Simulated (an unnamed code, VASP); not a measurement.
## One calculation of C, two programs

```
C
1.0
     0.00000    1.76560    1.72358
     1.76560    0.00000    1.72358
     1.76560    1.76560    0.00000
C
2
Direct
  0.50000 0.50000 0.50000
  0.75000 0.75000 0.75000
```

Alike in both runs: task single point; functional LDA; k mesh 12 × 12 × 12; occupations gaussian, width 0.05 eV; no spin polarisation.

|  | VASP | unnamed code |
| --- | --- | --- |
| version | VASP 6.6.1 | unnamed code |
| potentials or method | VASP PAW LDA potentials, release 64 (C_h), cutoff 910 eV | scalar-relativistic, plane waves, PAW |
| valence electrons in the cell | 8 | 8 |

|  | VASP | unnamed code | unnamed code less VASP |
| --- | --- | --- | --- |
| gap on the k mesh at the Fermi level (eV) | 3.64 | 3.64 | +0.006 |
| least direct gap on the mesh (eV) | 5.26 | 5.25 | -0.003 |

LDA's correlation is that of Perdew and Zunger in VASP and of Perdew and Wang (1992) in the unnamed code.

Noted on VASP's run: the cutoff is short for stress, so the pressure is rough.

Run times:

|  | VASP | unnamed code |
| --- | --- | --- |
| wall time | not given | 1.1 s |
| run on | 1 core | 1 thread |
| processor | Intel Xeon Platinum 8375C (Ice Lake) | Arm Neoverse V2 |
| launch command | `mpirun -np 1 vasp_std > vasp.out` | `dft run input.yaml --threads 1 --pin off --max-ram 2048MiB --backend cpu --events-out ev --progress --plain --runs-dir out` |

Each run was timed once on a host shared with other jobs, which can slow it. A run may also have computed things that aren't shown. The unnamed code was a development build.
